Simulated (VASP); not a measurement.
**Mn: single point with PBE**

The system is Mn.

```
Mn
1.0
    -1.73385    1.42528    1.27108
     1.42528   -1.73385    1.27108
     3.21287    3.21287   -1.83623
Mn
2
Direct
  0.95835 0.04165 0.00000
  0.79165 0.20835 0.50000
```

This isn't the form of Mn at room conditions, which is a 58-atom cubic cell.

```
Program             : VASP 6.6.1
Task                : single point
Functional          : PBE
Potentials or basis : VASP PAW PBE potentials, release 64 (Mn_pv)
Cutoff              : 500 eV
k mesh              : 18 × 18 × 9
Occupations         : fermi-dirac, width 0.1 eV
Spin                : no spin polarisation
```

```yaml
Pressure: -24.6 GPa
Band_gap_on_the_k_mesh: zero (bands 13 and 14 overlap by 1.83 eV)
```

Stress tensor (GPa, compression positive):
```
-24.66  -0.16  -0.05
 -0.16 -24.66  -0.05
 -0.05  -0.05 -24.54
```

Levels at points of the mesh, in eV from the Fermi level:
| k point | band 11 | band 12 | band 13 | band 14 | band 15 | band 16 |
| --- | --- | --- | --- | --- | --- | --- |
| (0.00, 0.00, 0.00) | -0.80 | -0.41 | -0.41 | 0.03 | 0.03 | 0.62 |
| (0.50, 0.00, 0.00) | 0.16 | 0.16 | 0.71 | 0.71 | 1.64 | 1.64 |
| (0.50, 0.50, 0.00) | -0.98 | -0.80 | -0.36 | 1.53 | 1.66 | 1.71 |

Run time: 2.4 min on 1 thread of Oxide Virtual Turin-like Processor (shared host), peak memory 0.33 GiB.

Caveat: the cell stands under tension; the run has no spin polarisation. Spin polarisation is off, so any magnetic state and its effect on volume and gap are missing.
